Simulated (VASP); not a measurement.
GaP:

```xyz
2
Lattice="0.0000 2.7258 2.7258 2.7258 0.0000 2.7258 2.7258 2.7258 0.0000" Properties=species:S:1:pos:R:3 pbc="T T T"
Ga    0.0000    0.0000    0.0000
P     1.3629    1.3629    1.3629
```

| Quantity | Value |
| --- | --- |
| Program | VASP 6.6.1 |
| Task | relaxation of cell and atoms |
| Functional | LDA |
| Potentials or basis | VASP PAW LDA potentials, release 64 (Ga_d, P) |
| Cutoff | 500 eV |
| k mesh | 8 × 8 × 8 |
| Occupations | gaussian, width 0.02 eV |
| Spin | no spin polarisation |

At the start: pressure -2.7 GPa; volume 20.25 Å³/atom.

Q: Where does the relaxation end?

A: Over 3 steps the energy falls by 5.6 meV/atom and the volume is 19.61 Å³/atom (-3.2 %); space group F-43m (No. 216, to 0.1 Å) before and after.

The path:
| step | energy change (eV) | largest force (eV/Å) | pressure (GPa) | volume (Å³) |
| --- | --- | --- | --- | --- |
| 1 | 0.0000 | 0.0000 | -2.69 | 40.51 |
| 2 | -0.0077 | 0.0000 | 1.64 | 38.54 |
| 3 | -0.0111 | 0.0000 | -0.01 | 39.22 |

Final structure:
```xyz
2
Lattice="0.0000 2.6968 2.6968 2.6968 0.0000 2.6968 2.6968 2.6968 0.0000" Properties=species:S:1:pos:R:3 pbc="T T T"
Ga    0.0000    0.0000    0.0000
P     1.3484    1.3484    1.3484
```

The LDA cell relaxation behind this (2 atoms in its input) took 32 s on one MPI rank of Intel Xeon 8481C. Launch command: `mpirun -np 1 vasp_std > vasp.out`. The host was shared with other jobs, which can slow a run.
